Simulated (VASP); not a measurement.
# Sr in VASP: single point with PBE

Aim: the single point of Sr with PBE.

Program: VASP 6.6.1. These are calculated values, not measurements. Logs are shortened: lines on timing, memory, paths and dates and some standing lists are left out, and cuts for length are marked.

### 1 The cell of the first run

The cell holds a sublattice, 1 atom: a = 4.525 Å, b = 4.525 Å, c = 4.721 Å, α = 90.00°, β = 90.00°, γ = 120.00°.

### 2 Single point, PBE

Input file INCAR:

```
SYSTEM = Sr
  ALGO = Normal
  EDIFF = 1E-6
  ENCUT = 400
  GGA = PE
  GGA_COMPAT = .False.
  ISIF = 2
  ISMEAR = 0
  LASPH = .True.
  LCHARG = .False.
  LREAL = .False.
  LWAVE = .False.
  NBANDS = 11
  NELM = 120
  PREC = Accurate
  SIGMA = 0.1
```

Input file KPOINTS:

```
k-points
0
Gamma
  9 9 8
  0 0 0
```

Input file POSCAR:

```
Sr
1.0
    4.5253000000      0.0000000000      0.0000000000
   -2.2626500000      3.9190247597      0.0000000000
    0.0000000000      0.0000000000      4.7214000000
Sr
1
Direct
    0.0000000000      0.0000000000      0.0000000000
```

Potentials or basis: VASP PAW PBE potentials, release 64 (Sr_sv).

Run with:

```console
$ cat potpaw_PBE.64/Sr_sv/POTCAR > POTCAR
$ mpirun -np 1 vasp_std > vasp.out
```

OUTCAR:

```text
SYSTEM = Sr
   EDIFF = 1E-6
   ENCUT = 400
   GGA = PE
   ISIF = 2
   ISMEAR = 0
   LASPH = .True.
   LREAL = .False.
   NELM = 120
   PREC = Accurate

 ion  position               nearest neighbor table
   1  0.000  0.000  0.000-

  LATTYP: Found a hexagonal cell.
 ALAT       =     4.5253000000
 C/A-ratio  =     1.0433341436

  Lattice vectors:

 A1 = (   4.5253000000,   0.0000000000,   0.0000000000)
 A2 = (  -2.2626500000,   3.9190247597,   0.0000000000)
 A3 = (   0.0000000000,   0.0000000000,   4.7214000000)

Analysis of symmetry for initial positions (statically):
=====================================================================
 Subroutine PRICEL returns:
 Original cell was already a primitive cell.

 Routine SETGRP: Setting up the symmetry group for a
 hexagonal supercell.

 Subroutine GETGRP returns: Found 24 space group operations
 (whereof 24 operations were pure point group operations)
 out of a pool of 24 trial point group operations.

The static configuration has the point symmetry D_6h.

Analysis of symmetry for dynamics (positions and initial velocities):
=====================================================================
 Subroutine PRICEL returns:
 Original cell was already a primitive cell.

 Routine SETGRP: Setting up the symmetry group for a
 hexagonal supercell.

 Subroutine GETGRP returns: Found 24 space group operations
 (whereof 24 operations were pure point group operations)
 out of a pool of 24 trial point group operations.

The dynamic configuration has the point symmetry D_6h.

 Subroutine INISYM returns: Found 24 space group operations
 (whereof 24 operations are pure point group operations),
 and found     1 'primitive' translations

----------------------------------------------------------------------------------------

                                     Primitive cell

  volume of cell :      83.7329

  direct lattice vectors                    reciprocal lattice vectors
     4.525300000  0.000000000  0.000000000     0.220979825  0.127582761  0.000000000
    -2.262650000  3.919024760  0.000000000     0.000000000  0.255165522  0.000000000
     0.000000000  0.000000000  4.721400000     0.000000000  0.000000000  0.211801584

  length of vectors
     4.525300000  4.525300000  4.721400000     0.255165522  0.255165522  0.211801584

  position of ions in fractional coordinates (direct lattice)
     0.000000000  0.000000000  0.000000000
[... 81 lines left out ...]
   NFREE  =      0    steps in history (QN), initial steepest desc. (CG)
   ISIF   =      2    stress and relaxation
   ISYM   =      2    0-nonsym 1-usesym 2-fastsym
   POTIM  = 0.5000    time-step for ionic-motion
   TEBEG  =    0.0;   TEEND  =   0.0 temperature during run
   PSTRESS=    0.0 pullay stress
   NELECT =      10.0000    total number of electrons
   NUPDOWN=      -1.0000    fix difference up-down
   EMIN   =  10.00;   EMAX   =-10.00  energy-range for DOS
   EFERMI =   0.00;   METHOD = LEGACY
   ISMEAR =     0;   SIGMA  =   0.10  broadening in eV -4-tet -1-fermi 0-gaus
   EFERMI_NEDOS =   21; number of points for ismear=-14 and -15
   IALGO  =     38    algorithm
   IMIX   =      4    mixing-type and parameters
     AMIX     =   0.40;   BMIX     =  1.00
     AMIX_MAG =   1.60;   BMIX_MAG =  1.00
  volume/ion in A,a.u.               =      83.73       565.06
  Fermi-wavevector in a.u.,A,eV,Ry     =   0.806200  1.523497  8.843221  0.649958
  Thomas-Fermi vector in A             =   1.914588
   LORBIT       =      0    0 simple, 1 ext, 2 COOP (PROOUT), +10 PAW based schemes
   GGA     = PE    functional components
   LHFCALC =     F    Hartree Fock is set to
   AEXX    =    0.0000 exact exchange contribution
   IVDW    =     0    specifies the selected vdW correction
   LEPSILON=     F    determine dielectric tensor
   LRPA    =     F    only Hartree local field effects (RPA)
 non-spin polarized calculation
 Gauss-broadening in eV      SIGMA  =   0.10
  energy-cutoff  :      400.00
  volume of cell :       83.73
 maximum number of plane-waves:      1551
 NGX is ok and might be reduce to    30
   NGX = 15   NGY = 15   NGZ = 15

 number of electron      10.0000001 magnetization

 Free energy of the ion-electron system (eV)
  ---------------------------------------------------
  ext. energy  EPLUGINS =         0.00000000
  ---------------------------------------------------
  free energy    TOTEN  =        -1.21295456 eV

  energy without entropy =       -1.20372053  energy(sigma->0) =       -1.20833754

 E-fermi :   0.3421     XC(G=0):  -6.1569

 val. band max:        0.3107370980   @ k =   0.4444   0.1111   0.1250
 cond. band min:       0.3668771962   @ k =   0.1111   0.1111   0.3750
 fundamental gap:      0.0561400982
 Fermi energy:         0.3420998541

 k-point     1 :       0.0000    0.0000    0.0000
  band No.  band energies     occupation
      1     -37.1037      2.00000
      2     -19.0551      2.00000
      3     -18.9866      2.00000
      4     -18.9866      2.00000
      5      -2.6550      2.00000
      6       1.0585      0.00000
      7       2.3122      0.00000
      8       2.3122      0.00000
      9       3.8596      0.00000
     10       3.8596      0.00000
     11       4.5882      0.00000
[... 309 lines left out ...]
 k-point    24 :       0.3333    0.3333    0.1250
  band No.  band energies     occupation
      1     -37.0994      2.00000
      2     -19.0502      2.00000
      3     -19.0384      2.00000
      4     -19.0384      2.00000
      5       0.4903      0.03607
      6       0.4903      0.03606
      7       0.6934      0.00000
      8       2.5686      0.00000
      9       2.5686      0.00000
     10       3.5111      0.00000
     11       4.7401      0.00000

 [... further k-points ...]

------------------------ aborting loop because EDIFF is reached ----------------------------------------

  FORCE on cell =-STRESS in cart. coord.  units (eV):
  Direction    XX          YY          ZZ          XY          YZ          ZX
  --------------------------------------------------------------------------------------
  -------------------------------------------------------------------------------------
  Total       -0.8363153     -0.8363153     -0.8534837     -0.0000000     -0.0000000      0.0000000
  in kB      -16.0023758    -16.0023758    -16.3308816     -0.0000000     -0.0000000      0.0000000
  external PRESSURE =     -16.1118777 kB  Pullay stress =       0.0000000 kB

 VOLUME and BASIS-vectors are now :
 -----------------------------------------------------------------------------
  energy-cutoff  :      400.00
  volume of cell :       83.73
      direct lattice vectors                 reciprocal lattice vectors
     4.525300000  0.000000000  0.000000000     0.220979825  0.127582761  0.000000000
    -2.262650000  3.919024760  0.000000000     0.000000000  0.255165522  0.000000000
     0.000000000  0.000000000  4.721400000     0.000000000  0.000000000  0.211801584

 POSITION                                       TOTAL-FORCE (eV/Angst)
 -----------------------------------------------------------------------------------
      0.00000      0.00000      0.00000         0.000000      0.000000      0.000000
 -----------------------------------------------------------------------------------
    total drift:                                0.000000      0.000000      0.000000

  FREE ENERGIE OF THE ION-ELECTRON SYSTEM (eV)
  ---------------------------------------------------
  free  energy   TOTEN  =        -1.2129545583 eV

  energy  without entropy=       -1.2037205302  energy(sigma->0) =       -1.20833754
```

stdout:

```text
POSCAR found type information on POSCAR Sr
 POSCAR found :  1 types and       1 ions
 scaLAPACK will be used
 LDA part: xc-table for (Slater+PW92), standard interpolation
 POSCAR, INCAR and KPOINTS ok, starting setup
 FFT: planning ... GRIDC
 FFT: planning ... GRID_SOFT
 FFT: planning ... GRID
 WAVECAR not read
 entering main loop
```

Run time: 39 s. Hardware: 1 thread of Intel Xeon Platinum 8375C at 2.90GHz (Ice Lake), shared host; peak memory 0.18 GiB.

Results:

* Free energy: -1.2130 eV
* Pressure: -1.6 GPa
* Band gap on the k mesh: zero (bands 5 and 6 overlap by 1.33 eV)

The gap in the log of VASP goes by the Fermi energy; the results here count the filled bands.